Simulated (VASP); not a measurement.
# Si8O in VASP: single point with PBE

Aim: the single point of Si8O with PBE.

Everything below comes from runs of VASP 6.6.1. Logs are shortened: lines on timing, memory, paths and dates and some standing lists are left out, and cuts for length are marked.

**1. The cell of the first run**

The cell holds a slab with vacuum, 9 atoms: a = 3.851 Å, b = 6.365 Å, c = 19.753 Å, α = 90.00°, β = 90.00°, γ = 90.00°.

**2. Single point, PBE, collinear spin, ferromagnetic start**

INCAR

```
SYSTEM = Si8O
ALGO     = Normal         ! electronic algorithm
DIPOL    = 0.5 0.5 0.332
EDIFF    = 1E-7           ! SCF threshold, eV
ENCUT    = 520            ! plane-wave cutoff, eV
GGA      = PE             ! functional
IDIPOL   = 3            
ISIF     = 2              ! what is computed and relaxed
ISMEAR   = 0              ! smearing method
ISPIN    = 2              ! spin polarisation
LASPH    = .True.         ! aspherical terms in the spheres
LCHARG   = .False.        ! write CHGCAR
LDIPOL   = .True.       
LORBIT   = 11             ! projections on sites
LREAL    = .False.        ! projectors in reciprocal space
LWAVE    = .False.        ! write WAVECAR
MAGMOM   = 0 0 0 0 0 0 0 0 2 ! initial moments
NBANDS   = 33             ! bands
NELM     = 150            ! most SCF steps
PREC     = Accurate       ! precision mode
SIGMA    = 0.05           ! smearing width, eV
```

KPOINTS

```
k-points
0
Gamma
  7 4 1
  0 0 0
```

POSCAR

```
Si8O
1.0
    3.8510821816      0.0000000000      0.0000000000
    0.0000000000      6.3646812169      0.0000000000
    0.0000000000      0.0000000000     19.7525434844
Si O
8 1
Direct
    0.0000000000      0.9370679252      0.2025055661
    0.0000000000      0.5629320748      0.2025055661
    0.5000000000      0.4370679252      0.2587875162
    0.5000000000      0.0629320748      0.2587875162
    0.5000000000      0.9333044677      0.3720589469
    0.5000000000      0.5666955323      0.3720589469
    0.0000000000      0.4259907537      0.4177964975
    0.0000000000      0.0740092463      0.4177964975
    0.0000000000      1.2593240871      0.4841992984
```

Potentials or basis: VASP PAW PBE potentials, release 64 (Si, O).

Started as:

```bash
> cat potpaw_PBE.64/Si/POTCAR potpaw_PBE.64/O/POTCAR > POTCAR
> mpirun -np 1 vasp_std > vasp.out
```

OUTCAR:

```text
SYSTEM = Si8O
   EDIFF = 1E-7
   ENCUT = 520
   GGA = PE
   ISIF = 2
   ISMEAR = 0
   ISPIN = 2
   LASPH = .True.
   LORBIT = 11
   LREAL = .False.
   NELM = 150
   PREC = Accurate

 ion  position               nearest neighbor table
   1  0.000  0.937  0.203-   4 2.36   4 2.36   2 2.38
   2  0.000  0.563  0.203-   3 2.36   3 2.36   1 2.38
   3  0.500  0.437  0.259-   2 2.36   2 2.36   4 2.38   6 2.38
   4  0.500  0.063  0.259-   1 2.36   1 2.36   3 2.38   5 2.38
   5  0.500  0.933  0.372-   8 2.31   8 2.31   6 2.33   4 2.38
   6  0.500  0.567  0.372-   7 2.31   7 2.31   5 2.33   3 2.38
   7  0.000  0.426  0.418-   9 1.69   8 2.24   6 2.31   6 2.31
   8  0.000  0.074  0.418-   9 1.76   7 2.24   5 2.31   5 2.31
   9  0.000  0.259  0.484-   7 1.69   8 1.76

  LATTYP: Found a simple orthorhombic cell.
 ALAT       =     3.8510821816
 B/A-ratio  =     1.6526994016
 C/A-ratio  =     5.1290890594

  Lattice vectors:

 A1 = (   3.8510821816,   0.0000000000,   0.0000000000)
 A2 = (   0.0000000000,   6.3646812169,   0.0000000000)
 A3 = (   0.0000000000,   0.0000000000,  19.7525434844)

Analysis of symmetry for initial positions (statically):
=====================================================================
 Subroutine PRICEL returns:
 Original cell was already a primitive cell.

 Routine SETGRP: Setting up the symmetry group for a
 simple orthorhombic supercell.

 Subroutine GETGRP returns: Found  2 space group operations
 (whereof  2 operations were pure point group operations)
 out of a pool of  8 trial point group operations.

The static configuration has the point symmetry C_1h.

Analysis of symmetry for dynamics (positions and initial velocities):
=====================================================================
 Subroutine PRICEL returns:
 Original cell was already a primitive cell.

 Routine SETGRP: Setting up the symmetry group for a
 simple orthorhombic supercell.

 Subroutine GETGRP returns: Found  2 space group operations
 (whereof  2 operations were pure point group operations)
 out of a pool of  8 trial point group operations.

The dynamic configuration has the point symmetry C_1h.

Analysis of structural, dynamic, and magnetic symmetry:
=====================================================================
 Subroutine PRICEL returns:
 Original cell was already a primitive cell.

 Routine SETGRP: Setting up the symmetry group for a
 simple orthorhombic supercell.

 Subroutine GETGRP returns: Found  2 space group operations
 (whereof  2 operations were pure point group operations)
 out of a pool of  8 trial point group operations.

The overall configuration has the point symmetry C_1h.

 Subroutine INISYM returns: Found  2 space group operations
 (whereof  2 operations are pure point group operations),
 and found     1 'primitive' translations

----------------------------------------------------------------------------------------

                                     Primitive cell

  volume of cell :     484.1528

  direct lattice vectors                    reciprocal lattice vectors
     3.851082182  0.000000000  0.000000000     0.259667271  0.000000000  0.000000000
     0.000000000  6.364681217  0.000000000     0.000000000  0.157117060  0.000000000
     0.000000000  0.000000000 19.752543484     0.000000000  0.000000000  0.050626392

  length of vectors
     3.851082182  6.364681217 19.752543484     0.259667271  0.157117060  0.050626392

  position of ions in fractional coordinates (direct lattice)
     0.000000000  0.937067925  0.202505566
     0.000000000  0.562932075  0.202505566
     0.500000000  0.437067925  0.258787516
     0.500000000  0.062932075  0.258787516
     0.500000000  0.933304468  0.372058947
     0.500000000  0.566695532  0.372058947
     0.000000000  0.425990754  0.417796497
     0.000000000  0.074009246  0.417796497
[... 61 lines left out ...]
   NGXF,Y,Z  is equivalent  to a cutoff of  25.90, 25.08, 25.25 a.u.
 SYSTEM =  Si8O
   PREC   = accura    normal or accurate (medium, high low for compatibility)
   ISTART =      0    job   : 0-new  1-cont  2-samecut
   ICHARG =      2    charge: 1-file 2-atom 10-const
   ISPIN  =      2    spin polarized calculation?
   LNONCOLLINEAR =      F non collinear calculations
   LSORBIT =      F    spin-orbit coupling
   LASPH  =      T    aspherical Exc in radial PAW
   ENCUT  =  520.0 eV  38.22 Ry    6.18 a.u.   7.16 11.83 36.73*2*pi/ulx,y,z
   NELM   =    150;   NELMIN=  2; NELMDL= -5     # of ELM steps
   EDIFF  = 0.1E-06   stopping-criterion for ELM
   LREAL  =      F    real-space projection
   EDIFFG = 0.1E-05   stopping-criterion for IOM
   NSW    =      0    number of steps for IOM
   IBRION =     -1    ionic relax: 0-MD 1-quasi-New 2-CG
   NFREE  =      0    steps in history (QN), initial steepest desc. (CG)
   ISIF   =      2    stress and relaxation
   ISYM   =      2    0-nonsym 1-usesym 2-fastsym
   POTIM  = 0.5000    time-step for ionic-motion
   TEBEG  =    0.0;   TEEND  =   0.0 temperature during run
   PSTRESS=    0.0 pullay stress
   NELECT =      38.0000    total number of electrons
   NUPDOWN=      -1.0000    fix difference up-down
   EMIN   =  10.00;   EMAX   =-10.00  energy-range for DOS
   EFERMI =   0.00;   METHOD = LEGACY
   ISMEAR =     0;   SIGMA  =   0.05  broadening in eV -4-tet -1-fermi 0-gaus
   EFERMI_NEDOS =   21; number of points for ismear=-14 and -15
   IALGO  =     38    algorithm
   IMIX   =      4    mixing-type and parameters
     AMIX     =   0.40;   BMIX     =  1.00
     AMIX_MAG =   1.60;   BMIX_MAG =  1.00
  volume/ion in A,a.u.               =      53.79       363.02
  Fermi-wavevector in a.u.,A,eV,Ry     =   0.700931  1.324567  6.684598  0.491304
  Thomas-Fermi vector in A             =   1.785219
   LORBIT       =     11    0 simple, 1 ext, 2 COOP (PROOUT), +10 PAW based schemes
   GGA     = PE    functional components
   LHFCALC =     F    Hartree Fock is set to
   AEXX    =    0.0000 exact exchange contribution
   IVDW    =     0    specifies the selected vdW correction
   LEPSILON=     F    determine dielectric tensor
   LRPA    =     F    only Hartree local field effects (RPA)
 spin polarized calculation
 Gauss-broadening in eV      SIGMA  =   0.05
  energy-cutoff  :      520.00
  volume of cell :      484.15
 maximum number of plane-waves:     13082
 NGX is ok and might be reduce to    30

 dipolmoment           0.000000      0.000000     -0.057051 electrons x Angstroem

 number of electron      38.0000001 magnetization       0.0001288

 dipolmoment           0.000000      0.000000      0.063654 electrons x Angstroem

 Free energy of the ion-electron system (eV)
  ---------------------------------------------------
  ext. energy  EPLUGINS =         0.00000000
  ---------------------------------------------------
  free energy    TOTEN  =       -47.49308903 eV

  energy without entropy =      -47.48984831  energy(sigma->0) =      -47.49146867

 E-fermi :  -1.2182     XC(G=0):  -3.9861

 val. band max:       -1.4206337061   @ k =   0.4286   0.5000   0.0000
 cond. band min:      -1.1942434821   @ k =   0.4286   0.2500   0.0000
 fundamental gap:      0.2263902240
 Fermi energy:        -1.2181951266

 spin component 1

 k-point     1 :       0.0000    0.0000    0.0000
  band No.  band energies     occupation
      1     -21.5003      1.00000
      2     -12.6877      1.00000
      3     -11.3575      1.00000
      4     -10.7283      1.00000
      5      -9.4120      1.00000
      6      -8.4239      1.00000
[... 397 lines left out ...]
     30       3.9118      0.00000
     31       4.3819      0.00000
 Fermi energy:        -1.2181951266

 spin component 2

 k-point     1 :       0.0000    0.0000    0.0000
  band No.  band energies     occupation
      1     -21.5003      1.00000
      2     -12.6877      1.00000
      3     -11.3575      1.00000
      4     -10.7283      1.00000
      5      -9.4120      1.00000
      6      -8.4239      1.00000
[... 397 lines left out ...]
     30       3.9118      0.00000
     31       4.3818      0.00000
 [bands above 31 left out]

------------------------ aborting loop because EDIFF is reached ----------------------------------------

 vacuum level on the upper side and lower side of the slab       (xc-potential included)         0.193        -0.265

  FORCE on cell =-STRESS in cart. coord.  units (eV):
  Direction    XX          YY          ZZ          XY          YZ          ZX
  --------------------------------------------------------------------------------------
  -------------------------------------------------------------------------------------
  Total        2.2102732      0.0812485     -2.1444632      0.0000000     -1.1453218      0.0000000
  in kB        7.3143221      0.2688706     -7.0965410      0.0000000     -3.7901434      0.0000000
  external PRESSURE =       0.1622172 kB  Pullay stress =       0.0000000 kB

 VOLUME and BASIS-vectors are now :
 -----------------------------------------------------------------------------
  energy-cutoff  :      520.00
  volume of cell :      484.15
      direct lattice vectors                 reciprocal lattice vectors
     3.851082182  0.000000000  0.000000000     0.259667271  0.000000000  0.000000000
     0.000000000  6.364681217  0.000000000     0.000000000  0.157117060  0.000000000
     0.000000000  0.000000000 19.752543484     0.000000000  0.000000000  0.050626392

 POSITION                                       TOTAL-FORCE (eV/Angst)
 -----------------------------------------------------------------------------------
      0.00000      5.96414      4.00000         0.000000     -0.853602      0.662025
      0.00000      3.58288      4.00000         0.000000      0.866973      0.671076
      1.92554      2.78180      5.11171         0.000000      0.073843     -0.555570
      1.92554      0.40054      5.11171         0.000000     -0.064232     -0.580105
      1.92554      5.94019      7.34911         0.000000      0.051738      0.114136
      1.92554      3.60684      7.34911         0.000000      0.012670      0.040034
      0.00000      2.71130      8.25254         0.000000      0.498936     -0.622715
      0.00000      0.47105      8.25254         0.000000      0.177007      0.163942
      0.00000      1.65052      9.56417         0.000000     -0.763334      0.107178
 -----------------------------------------------------------------------------------
    total drift:                                0.000000     -0.000311      0.000226

  FREE ENERGIE OF THE ION-ELECTRON SYSTEM (eV)
  ---------------------------------------------------
  free  energy   TOTEN  =       -47.4930890298 eV

  energy  without entropy=      -47.4898483100  energy(sigma->0) =      -47.49146867

 vacuum level on the upper side and lower side of the slab         3.968         3.493

 total charge

# of ion       s       p       d       tot
------------------------------------------
    1        0.789   0.839   0.000   1.629
    2        0.790   0.839   0.000   1.628
    3        0.758   0.893   0.000   1.651
    4        0.759   0.892   0.000   1.651
    5        0.759   0.936   0.000   1.694
    6        0.758   0.941   0.000   1.700
    7        0.745   0.943   0.000   1.688
    8        0.745   0.919   0.000   1.664
    9        1.583   3.461   0.000   5.044
--------------------------------------------------
tot          7.685  10.663   0.000  18.349

 magnetization (x)

# of ion       s       p       d       tot
------------------------------------------
    1        0.000   0.000   0.000   0.000
    2        0.000   0.000   0.000   0.000
    3        0.000   0.000   0.000   0.000
    4        0.000   0.000   0.000   0.000
    5       -0.000  -0.000   0.000  -0.000
    6       -0.000   0.000   0.000   0.000
    7        0.000   0.000   0.000   0.000
    8        0.000   0.000   0.000   0.000
    9        0.000   0.000   0.000   0.000
--------------------------------------------------
tot          0.000   0.000   0.000   0.000
```

Wall time 18 min (1 thread of Intel Xeon Platinum 8259CL at 2.50GHz (Skylake/Cascade Lake), shared host); peak memory 0.82 GiB.

Results:

- Free energy: -47.4931 eV
- Largest force: 1.096 eV/Å
- Band gap on the k mesh: zero (filled and empty bands overlap)
- Net moment: 0.00 μB per cell
- Valence electrons inside the program's atomic spheres: Si 1.63, 1.65, 1.69, 1.70, 1.66 (each value once); O 5.04

Forces in eV/Å, atoms in the order of the input:
```
Si   0.000 -0.854  0.662
Si   0.000  0.867  0.671
Si   0.000  0.074 -0.556
Si   0.000 -0.064 -0.580
Si   0.000  0.052  0.114
Si   0.000  0.013  0.040
Si   0.000  0.499 -0.623
Si   0.000  0.177  0.164
O    0.000 -0.763  0.107
```

Levels at points of the mesh, in eV from the Fermi level:
Spin up:
```csv
k point,band 15,band 16,band 17,band 18,band 19,band 20,band 21,band 22,band 23,band 24
"(0.00, 0.00, 0.00)",-1.49,-1.24,-1.05,-0.22,0.36,0.61,0.88,1.49,2.41,2.44
"(0.00, 0.50, 0.00)",-1.72,-1.53,-1.12,-0.83,-0.77,0.09,1.32,1.41,2.01,2.11
```
Spin down:
| k point | band 16 | band 17 | band 18 | band 19 | band 20 | band 21 | band 22 | band 23 |
| --- | --- | --- | --- | --- | --- | --- | --- | --- |
| (0.00, 0.00, 0.00) | -1.24 | -1.05 | -0.22 | 0.36 | 0.61 | 0.88 | 1.49 | 2.41 |
| (0.00, 0.50, 0.00) | -1.53 | -1.12 | -0.83 | -0.77 | 0.09 | 1.32 | 1.41 | 2.01 |

The gap in the log of VASP goes by the Fermi energy; the results here count the filled bands.